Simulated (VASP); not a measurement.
A run of VASP 6.6.1:

INCAR

```
SYSTEM = BN
ALGO = Normal
EDIFF = 1E-6
ENCUT = 600
GGA = CA
GGA_COMPAT = .FALSE.
ISIF = 2
ISMEAR = -1
LASPH = .TRUE.
LCHARG = .FALSE.
LREAL = .FALSE.
LWAVE = .FALSE.
NBANDS = 16
NELM = 120
PREC = Accurate
SIGMA = 0.1
```

File KPOINTS:

```
k-points
0
G
  14 14 6
  0 0 0
```

Contents of POSCAR:

```
BN
1.0
    2.4889407241      0.0000000000      0.0000000000
   -1.2444703620      2.1554858956      0.0000000000
    0.0000000000      0.0000000000      6.4943197696
B N
2 2
Direct
    0.3333333333      0.6666666667      0.2500000000
    0.6666666667      0.3333333333      0.7500000000
    0.3333333333      0.6666666667      0.7500000000
    0.6666666667      0.3333333333      0.2500000000
```

Potentials or basis: VASP PAW LDA potentials, release 64 (B, N).

The run is started by

```bash
$ cat potpaw_LDA.64/B/POTCAR potpaw_LDA.64/N/POTCAR > POTCAR
$ mpirun -np 1 vasp_std > vasp.out
```

Hardware: 1 thread of Intel Xeon 8481C (shared host).

Task: How long does it take, and how much memory?

Result: It took 31 s on 1 thread of Intel Xeon 8481C, on a shared host, peak memory 0.17 GiB. Counts: scf iterations 12, k points 96.
